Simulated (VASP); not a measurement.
# Co (P6_3/mmc) in VASP: notebook

Runs on Co. Level: PBE. Tasks: single point.

Program: VASP 6.6.1. These are calculated values, not measurements. Logs are shortened: lines on timing, memory, paths and dates and some standing lists are left out, and cuts for length are marked.

**1. The cell of the first run**

It takes space group P6_3/mmc (No. 194, hexagonal). Conventional cell: a = 2.494 Å, b = 2.494 Å, c = 4.030 Å, α = 90.00°, β = 90.00°, γ = 120.00°. Co (site symmetry -6m2) has 12 Co at 2.48 to 2.49 Å within 3.3 Å.

**2. Single point, PBE**

File INCAR:

```
ALGO = Normal
EDIFF = 1E-7
ENCUT = 520
GGA = PE
ISIF = 2
ISMEAR = 0
LASPH = True
LCHARG = False
LREAL = False
LWAVE = False
NBANDS = 16
NELM = 80
PREC = Accurate
SIGMA = 0.05
```

File KPOINTS:

```
k-points
0
Gamma
  20 20 12
```

File POSCAR:

```
Co
1.0
    2.4937131618      0.0000000000      0.0000000000
   -1.2468565809      2.1596189479      0.0000000000
    0.0000000000      0.0000000000      4.0300901758
Co
2
Direct
    0.3333333333      0.6666666667      0.2500000000
    0.6666666667      0.3333333333      0.7500000000
```

Potentials or basis: VASP PAW PBE potentials, release 64 (Co).

The run is started by

```console
$ cat potpaw_PBE.64/Co/POTCAR > POTCAR
$ mpirun -np 1 vasp_std > vasp.out
```

OUTCAR:

```text
EDIFF = 1E-7
   ENCUT = 520
   GGA = PE
   ISIF = 2
   ISMEAR = 0
   LASPH = True
   LREAL = False
   NELM = 80
   PREC = Accurate

 ion  position               nearest neighbor table
   1  0.333  0.667  0.250-   2 2.48   2 2.48   2 2.48   2 2.48   2 2.48   2 2.48
   2  0.667  0.333  0.750-   1 2.48   1 2.48   1 2.48   1 2.48   1 2.48   1 2.48

  LATTYP: Found a hexagonal cell.
 ALAT       =     2.4937131618
 C/A-ratio  =     1.6161001343

  Lattice vectors:

 A1 = (   2.4937131618,   0.0000000000,   0.0000000000)
 A2 = (  -1.2468565809,   2.1596189479,   0.0000000000)
 A3 = (   0.0000000000,   0.0000000000,   4.0300901758)

Analysis of symmetry for initial positions (statically):
=====================================================================
 Subroutine PRICEL returns:
 Original cell was already a primitive cell.

 Routine SETGRP: Setting up the symmetry group for a
 hexagonal supercell.

 Subroutine GETGRP returns: Found 24 space group operations
 (whereof 12 operations were pure point group operations)
 out of a pool of 24 trial point group operations.

The static configuration has the point symmetry D_3d.
 The point group associated with its full space group is D_6h.

Analysis of symmetry for dynamics (positions and initial velocities):
=====================================================================
 Subroutine PRICEL returns:
 Original cell was already a primitive cell.

 Routine SETGRP: Setting up the symmetry group for a
 hexagonal supercell.

 Subroutine GETGRP returns: Found 24 space group operations
 (whereof 12 operations were pure point group operations)
 out of a pool of 24 trial point group operations.

The dynamic configuration has the point symmetry D_3d.
 The point group associated with its full space group is D_6h.

 Subroutine INISYM returns: Found 24 space group operations
 (whereof 12 operations are pure point group operations),
 and found     1 'primitive' translations

----------------------------------------------------------------------------------------

                                     Primitive cell

  volume of cell :      21.7039

  direct lattice vectors                    reciprocal lattice vectors
     2.493713162  0.000000000  0.000000000     0.401008430  0.231522325  0.000000000
    -1.246856581  2.159618948  0.000000000     0.000000000  0.463044650  0.000000000
     0.000000000  0.000000000  4.030090176     0.000000000  0.000000000  0.248133406

  length of vectors
     2.493713162  2.493713162  4.030090176     0.463044650  0.463044650  0.248133406

  position of ions in fractional coordinates (direct lattice)
     0.333333333  0.666666667  0.250000000
     0.666666667  0.333333333  0.750000000

  ion indices of the primitive-cell ions
   primitive index   ion index
                 1           1
                 2           2

----------------------------------------------------------------------------------------

 KPOINTS: k-points

Automatic generation of k-mesh.
 Grid dimensions read from file:
 generate k-points for:   20   20   12

 Generating k-lattice:

  Cartesian coordinates                     Fractional coordinates (reciprocal lattice)
     0.020050422  0.011576116  0.000000000     0.050000000 -0.000000000  0.000000000
     0.000000000  0.023152233  0.000000000     0.000000000  0.050000000  0.000000000
     0.000000000  0.000000000  0.020677784     0.000000000  0.000000000  0.083333333

  Length of vectors
     0.023152233  0.023152233  0.020677784

  Shift w.r.t. Gamma in fractional coordinates (k-lattice)
     0.000000000  0.000000000  0.000000000

 Subroutine IBZKPT returns following result:
 ===========================================

 Found    308 irreducible k-points:

 Following reciprocal coordinates:
            Coordinates               Weight
  0.000000  0.000000  0.000000      1.000000
  0.050000 -0.000000  0.000000      6.000000
  0.100000 -0.000000  0.000000      6.000000
  0.150000 -0.000000  0.000000      6.000000
  0.200000 -0.000000  0.000000      6.000000
  0.250000 -0.000000  0.000000      6.000000
[... 16 lines left out ...]
  0.200000  0.100000  0.000000     12.000000
  0.250000  0.100000  0.000000     12.000000
 [... further k-points ...]
   k-points           NKPTS =    308   k-points in BZ     NKDIM =    308   number of bands    NBANDS=     16
   number of dos      NEDOS =    301   number of ions     NIONS =      2
   total plane-waves  NPLWV =  12000
   dimension x,y,z NGX =    20 NGY =   20 NGZ =   30
   dimension x,y,z NGXF=    40 NGYF=   40 NGZF=   60
   ions per type =               2
   NGX,Y,Z   is equivalent  to a cutoff of  13.33, 13.33, 12.38 a.u.
   NGXF,Y,Z  is equivalent  to a cutoff of  26.67, 26.67, 24.75 a.u.
 SYSTEM =  unknown system
   PREC   = accura    normal or accurate (medium, high low for compatibility)
   ISTART =      0    job   : 0-new  1-cont  2-samecut
   ICHARG =      2    charge: 1-file 2-atom 10-const
   ISPIN  =      1    spin polarized calculation?
   LNONCOLLINEAR =      F non collinear calculations
   LSORBIT =      F    spin-orbit coupling
   LASPH  =      T    aspherical Exc in radial PAW
   ENCUT  =  520.0 eV  38.22 Ry    6.18 a.u.   4.64  4.64  7.49*2*pi/ulx,y,z
   NELM   =     80;   NELMIN=  2; NELMDL= -5     # of ELM steps
   EDIFF  = 0.1E-06   stopping-criterion for ELM
   LREAL  =      F    real-space projection
   EDIFFG = 0.1E-05   stopping-criterion for IOM
   NSW    =      0    number of steps for IOM
   IBRION =     -1    ionic relax: 0-MD 1-quasi-New 2-CG
   NFREE  =      0    steps in history (QN), initial steepest desc. (CG)
   ISIF   =      2    stress and relaxation
   ISYM   =      2    0-nonsym 1-usesym 2-fastsym
   POTIM  = 0.5000    time-step for ionic-motion
   TEBEG  =    0.0;   TEEND  =   0.0 temperature during run
   PSTRESS=    0.0 pullay stress
   NELECT =      18.0000    total number of electrons
   NUPDOWN=      -1.0000    fix difference up-down
   EMIN   =  10.00;   EMAX   =-10.00  energy-range for DOS
   EFERMI =   0.00;   METHOD = LEGACY
   ISMEAR =     0;   SIGMA  =   0.05  broadening in eV -4-tet -1-fermi 0-gaus
   EFERMI_NEDOS =   21; number of points for ismear=-14 and -15
   IALGO  =     38    algorithm
   IMIX   =      4    mixing-type and parameters
     AMIX     =   0.40;   BMIX     =  1.00
     AMIX_MAG =   1.60;   BMIX_MAG =  1.00
  volume/ion in A,a.u.               =      10.85        73.23
  Fermi-wavevector in a.u.,A,eV,Ry     =   1.538106  2.906598 32.188246  2.365769
  Thomas-Fermi vector in A             =   2.644521
   LORBIT       =      0    0 simple, 1 ext, 2 COOP (PROOUT), +10 PAW based schemes
   GGA     = PE    functional components
   LHFCALC =     F    Hartree Fock is set to
   AEXX    =    0.0000 exact exchange contribution
   IVDW    =     0    specifies the selected vdW correction
   LEPSILON=     F    determine dielectric tensor
   LRPA    =     F    only Hartree local field effects (RPA)
 non-spin polarized calculation
 Gauss-broadening in eV      SIGMA  =   0.05
  energy-cutoff  :      520.00
  volume of cell :       21.70
 maximum number of plane-waves:       597
 NGX is ok and might be reduce to    20
   NGX =  9   NGY =  9   NGZ = 15

 number of electron      17.9999996 magnetization

 Free energy of the ion-electron system (eV)
  ---------------------------------------------------
  ext. energy  EPLUGINS =         0.00000000
  ---------------------------------------------------
  free energy    TOTEN  =       -13.59811222 eV

  energy without entropy =      -13.59101188  energy(sigma->0) =      -13.59456205

 E-fermi :  10.1572     XC(G=0): -13.4198

 val. band max:       10.1567619105   @ k =   0.4000   0.2000   0.2500
 cond. band min:      10.1585045219   @ k =   0.3000   0.0500   0.5000
 fundamental gap:      0.0017426115
 Fermi energy:        10.1571680550

 k-point     1 :       0.0000    0.0000    0.0000
  band No.  band energies     occupation
      1       1.3330      2.00000
      2       5.5518      2.00000
      3       8.3552      2.00000
      4       8.3977      2.00000
      5       8.3977      2.00000
      6       8.7326      2.00000
[... 8 lines left out ...]
     15      34.9172      0.00000
     16      34.9173      0.00000

 k-point     2 :       0.0500   -0.0000    0.0000
  band No.  band energies     occupation
      1       1.4210      2.00000
      2       5.6085      2.00000
      3       8.2402      2.00000
      4       8.4405      2.00000
      5       8.4985      2.00000
      6       8.7095      2.00000
[... 8 lines left out ...]
     15      33.3746      0.00000
     16      33.7939      0.00000

 k-point     3 :       0.1000   -0.0000    0.0000
  band No.  band energies     occupation
      1       1.6823      2.00000
      2       5.7697      2.00000
      3       8.0790      2.00000
      4       8.5664      2.00000
      5       8.5916      2.00000
      6       8.6797      2.00000
[... 8 lines left out ...]
     15      32.2869      0.00000
     16      32.4778      0.00000

 k-point     4 :       0.1500   -0.0000    0.0000
  band No.  band energies     occupation
      1       2.1074      2.00000
      2       6.0062      2.00000
      3       7.8957      2.00000
      4       8.1643      2.00000
      5       8.5190      2.00000
      6       8.7675      2.00000
[... 8 lines left out ...]
     15      30.8437      0.00000
     16      31.9409      0.00000

 k-point     5 :       0.2000   -0.0000    0.0000
  band No.  band energies     occupation
      1       2.6785      2.00000
      2       6.2594      2.00000
      3       7.6789      2.00000
      4       7.7221      2.00000
      5       8.4203      2.00000
      6       8.7404      2.00000
[... 8 lines left out ...]
     15      29.5052      0.00000
     16      31.3883      0.00000

 k-point     6 :       0.2500   -0.0000    0.0000
  band No.  band energies     occupation
      1       3.3650      2.00000
      2       6.4353      2.00000
      3       7.2671      2.00000
      4       7.6110      2.00000
      5       8.3653      2.00000
      6       8.6061      2.00000
[... 8 lines left out ...]
     15      28.2941      0.00000
     16      30.3176      0.00000

 k-point     7 :       0.3000   -0.0000    0.0000
  band No.  band energies     occupation
      1       4.1140      2.00000
      2       6.4596      2.00000
      3       6.9318      2.00000
      4       7.5952      2.00000
      5       8.4011      2.00000
      6       8.4802      2.00000
[... 8 lines left out ...]
     15      27.2346      0.00000
     16      28.4671      0.00000

 k-point     8 :       0.3500   -0.0000    0.0000
  band No.  band energies     occupation
      1       4.8378      2.00000
      2       6.3710      2.00000
      3       6.6730      2.00000
      4       7.6571      2.00000
      5       8.3724      2.00000
      6       8.5182      2.00000
[... 8 lines left out ...]
     15      26.3559      0.00000
     16      26.7384      0.00000

 k-point     9 :       0.4000   -0.0000    0.0000
  band No.  band energies     occupation
      1       5.4183      2.00000
      2       6.2494      2.00000
      3       6.4895      2.00000
      4       7.7976      2.00000
      5       8.2901      2.00000
      6       8.4717      2.00000
[... 8 lines left out ...]
     15      25.1585      0.00000
     16      25.6916      0.00000
[... 172 lines left out ...]
 k-point    19 :       0.4000    0.0500    0.0000
  band No.  band energies     occupation
      1       5.6739      2.00000
      2       6.2237      2.00000
      3       6.4343      2.00000
      4       7.8354      2.00000
      5       8.2325      2.00000
      6       8.4450      2.00000
[... 8 lines left out ...]
     15      24.4915      0.00000
     16      24.6811      0.00000

 k-point    20 :       0.4500    0.0500    0.0000
  band No.  band energies     occupation
      1       5.9269      2.00000
      2       6.1193      2.00000
      3       6.3634      2.00000
      4       7.9813      2.00000
      5       8.2083      2.00000
      6       8.3991      2.00000
[... 8 lines left out ...]
     15      23.4050      0.00000
     16      24.2149      0.00000

 k-point    21 :       0.1000    0.1000    0.0000
  band No.  band energies     occupation
      1       2.3572      2.00000
      2       6.1393      2.00000
      3       7.7802      2.00000
      4       7.9548      2.00000
      5       8.5072      2.00000
      6       8.6927      2.00000
[... 8 lines left out ...]
     15      27.9501      0.00000
     16      34.0208      0.00000

 k-point    22 :       0.1500    0.1000    0.0000
  band No.  band energies     occupation
      1       2.9191      2.00000
      2       6.3840      2.00000
      3       7.5559      2.00000
      4       7.5912      2.00000
      5       8.4305      2.00000
      6       8.5400      2.00000
[... 8 lines left out ...]
     15      26.6625      0.00000
     16      32.2780      0.00000

 k-point    23 :       0.2000    0.1000    0.0000
  band No.  band energies     occupation
      1       3.5948      2.00000
      2       6.5670      2.00000
      3       7.2026      2.00000
      4       7.4468      2.00000
      5       8.3906      2.00000
      6       8.4054      2.00000
[... 8 lines left out ...]
     15      25.6919      0.00000
     16      30.4287      0.00000

 k-point    24 :       0.2500    0.1000    0.0000
  band No.  band energies     occupation
      1       4.3324      2.00000
      2       6.5964      2.00000
      3       6.9087      2.00000
      4       7.4101      2.00000
      5       8.2964      2.00000
      6       8.4291      2.00000
[... 8 lines left out ...]
     15      24.8404      0.00000
     16      28.6247      0.00000

 [... further k-points ...]

------------------------ aborting loop because EDIFF is reached ----------------------------------------

  FORCE on cell =-STRESS in cart. coord.  units (eV):
  Direction    XX          YY          ZZ          XY          YZ          ZX
  --------------------------------------------------------------------------------------
  -------------------------------------------------------------------------------------
  Total       -1.5677676     -1.5677676     -1.6678944      0.0000000      0.0000000      0.0000000
  in kB     -115.7321113   -115.7321113   -123.1234414      0.0000000      0.0000000      0.0000000
  external PRESSURE =    -118.1958880 kB  Pullay stress =       0.0000000 kB

 VOLUME and BASIS-vectors are now :
 -----------------------------------------------------------------------------
  energy-cutoff  :      520.00
  volume of cell :       21.70
      direct lattice vectors                 reciprocal lattice vectors
     2.493713162  0.000000000  0.000000000     0.401008430  0.231522325  0.000000000
    -1.246856581  2.159618948  0.000000000     0.000000000  0.463044650  0.000000000
     0.000000000  0.000000000  4.030090176     0.000000000  0.000000000  0.248133406

 POSITION                                       TOTAL-FORCE (eV/Angst)
 -----------------------------------------------------------------------------------
     -0.00000      1.43975      1.00752         0.000000     -0.000000      0.000000
      1.24686      0.71987      3.02257        -0.000000      0.000000      0.000000
 -----------------------------------------------------------------------------------
    total drift:                                0.000000      0.000000     -0.000000

  FREE ENERGIE OF THE ION-ELECTRON SYSTEM (eV)
  ---------------------------------------------------
  free  energy   TOTEN  =       -13.5981122171 eV

  energy  without entropy=      -13.5910118768  energy(sigma->0) =      -13.59456205
```

Wall time 74 s (1 thread of Intel Xeon 6975P-C, shared host); peak memory 0.2 GiB.

What came out:

```
Free energy            : -13.5981 eV
Pressure               : -11.8 GPa
Band gap on the k mesh : zero (band 9 reaches 10.48 eV, above the bottom of band 10 at 9.06 eV)
```

Stress tensor (GPa, compression positive):
```
-11.57   0.00   0.00
  0.00 -11.57   0.00
  0.00   0.00 -12.31
```

Caveat: the run has no spin polarisation.

**3. Single point, PBE, collinear spin, ferromagnetic start**

File INCAR:

```
SYSTEM = Co
ALGO = Normal
EDIFF = 1E-7
ENCUT = 520
GGA = PE
ISIF = 2
ISMEAR = 0
ISPIN = 2
LASPH = .TRUE.
LCHARG = .TRUE.
LELF = .TRUE.
LMAXMIX = 4
LORBIT = 11
LREAL = .FALSE.
LVHAR = .TRUE.
LWAVE = .FALSE.
MAGMOM = 1.5 1.5
NBANDS = 20
NELM = 150
PREC = Accurate
SIGMA = 0.05
```

File KPOINTS:

```
k-points
0
G
  20 20 12
  0 0 0
```

POSCAR is that of step 2.

Potentials or basis: VASP PAW PBE potentials, release 64 (Co).

The run is started by

```console
$ cat potpaw_PBE.64/Co/POTCAR > POTCAR
$ mpirun -np 1 vasp_std > vasp.out
```

It took 4.2 min on 1 thread of Intel Xeon 6975P-C, shared host; peak memory 0.29 GiB.

It converged, with:

- Free energy: -14.0730 eV
- Pressure: -0.7 GPa
- Net moment: 3.20 μB per cell
- Site moments: Co +1.62 μB
- Valence electrons inside the program's atomic spheres: Co 8.27

Stress tensor (GPa, compression positive):
```
-0.68  0.00  0.00
 0.00 -0.68  0.00
 0.00  0.00 -0.86
```

Levels at points of the mesh, in eV from the Fermi level:
Spin up:
| k point | band 8 | band 9 | band 10 | band 11 | band 12 | band 13 | band 14 | band 15 |
| --- | --- | --- | --- | --- | --- | --- | --- | --- |
| (0.00, 0.00, 0.00) | -1.92 | -1.92 | -0.82 | -0.82 | -0.06 | 6.37 | 21.97 | 24.53 |
| (0.50, 0.00, 0.00) | -0.69 | -0.60 | -0.54 | 1.31 | 3.32 | 9.70 | 10.35 | 12.75 |
| (0.00, 0.00, 0.50) | -2.64 | -1.13 | -1.13 | -1.13 | -1.13 | 15.05 | 15.05 | 22.70 |
| (0.50, 0.00, 0.50) | -1.05 | -0.60 | -0.60 | 1.61 | 1.61 | 7.26 | 7.26 | 18.34 |
Spin down:
| k point | band 5 | band 6 | band 7 | band 8 | band 9 | band 10 |
| --- | --- | --- | --- | --- | --- | --- |
| (0.00, 0.00, 0.00) | -0.95 | -0.58 | -0.58 | -0.17 | -0.17 | -0.13 |
| (0.50, 0.00, 0.00) | -1.11 | -1.02 | -0.61 | 1.18 | 1.31 | 1.35 |
| (0.00, 0.00, 0.50) | -1.02 | -1.02 | -1.02 | -1.02 | 0.72 | 0.72 |
| (0.50, 0.00, 0.50) | -0.05 | -0.05 | 0.25 | 0.25 | 1.28 | 1.28 |

**4. Single point, PBE, collinear spin, antiferromagnetic start**

File INCAR:

```
SYSTEM = Co
ALGO = Normal ; EDIFF = 1E-6
ENCUT = 520 ; GGA = PE
ISIF = 2 ; ISMEAR = 0
ISPIN = 2 ; LASPH = .TRUE.
LCHARG = .FALSE. ; LMAXMIX = 4
LORBIT = 11 ; LREAL = .FALSE.
LWAVE = .FALSE. ; MAGMOM = 1.5 -1.5
NBANDS = 20 ; NELM = 150
PREC = Accurate ; SIGMA = 0.05
```

KPOINTS is that of step 3.

POSCAR is that of step 3.

The run is started by

```console
$ cat potpaw_PBE.64/Co/POTCAR > POTCAR
$ mpirun -np 1 vasp_std > vasp.out
```

Wall time 4.6 min (1 thread of Intel Xeon 6975P-C, shared host); peak memory 0.29 GiB.

Results (log left out):

```
Free energy                                           : -13.6126 eV
Pressure                                              : -7.2 GPa
Band gap on the k mesh                                : zero (filled and empty bands overlap)
Net moment                                            : 0.00 μB per cell
Site moments                                          : Co +0.93, -0.93 μB
Valence electrons inside the program's atomic spheres : Co 8.27
```

Stress tensor (GPa, compression positive):
```
-7.33  0.00  0.00
 0.00 -7.33  0.00
 0.00  0.00 -7.04
```

Levels at points of the mesh, in eV from the Fermi level:
Spin up:
| k point | band 6 | band 7 | band 8 | band 9 | band 10 | band 11 | band 12 | band 13 |
| --- | --- | --- | --- | --- | --- | --- | --- | --- |
| (0.00, 0.00, 0.00) | -1.32 | -1.32 | -1.11 | -1.11 | -0.11 | 0.22 | 0.22 | 6.83 |
| (0.50, 0.00, 0.00) | -1.76 | -1.38 | -0.23 | 0.37 | 0.84 | 1.81 | 3.79 | 9.85 |
| (0.00, 0.00, 0.50) | -1.95 | -1.68 | -1.68 | -0.50 | -0.50 | 0.11 | 0.11 | 15.16 |
| (0.50, 0.00, 0.50) | -0.59 | -0.56 | -0.17 | -0.16 | 0.84 | 1.80 | 1.83 | 7.60 |
Spin down:
```
           k point  band 6  band 7  band 8  band 9  band 10  band 11  band 12  band 13
(0.00, 0.00, 0.00)   -1.32   -1.32   -1.11   -1.11    -0.11     0.22     0.22     6.83
(0.50, 0.00, 0.00)   -1.76   -1.38   -0.23    0.37     0.84     1.81     3.79     9.85
(0.00, 0.00, 0.50)   -1.95   -1.68   -1.68   -0.50    -0.50     0.11     0.11    15.16
(0.50, 0.00, 0.50)   -0.59   -0.56   -0.17   -0.16     0.84     1.80     1.83     7.60
```

**5. The runs side by side**

```csv
spin,gap on the mesh (eV),pressure (GPa),moment (μB)
off,none,-11.8,-
"collinear, ferromagnetic start",none,-0.7,3.20
"collinear, antiferromagnetic start",none,-7.2,0.00
```

Alike in all rows: task single point; level PBE; potentials or basis VASP PAW PBE potentials, release 64 (Co); cell as given; k mesh 20 × 20 × 12; cutoff (eV) 520; smearing gaussian 0.05 eV.

Every run on the cell as given and a fine mesh finds a metal.

Absolute energies hang on the potentials; compare differences alone.
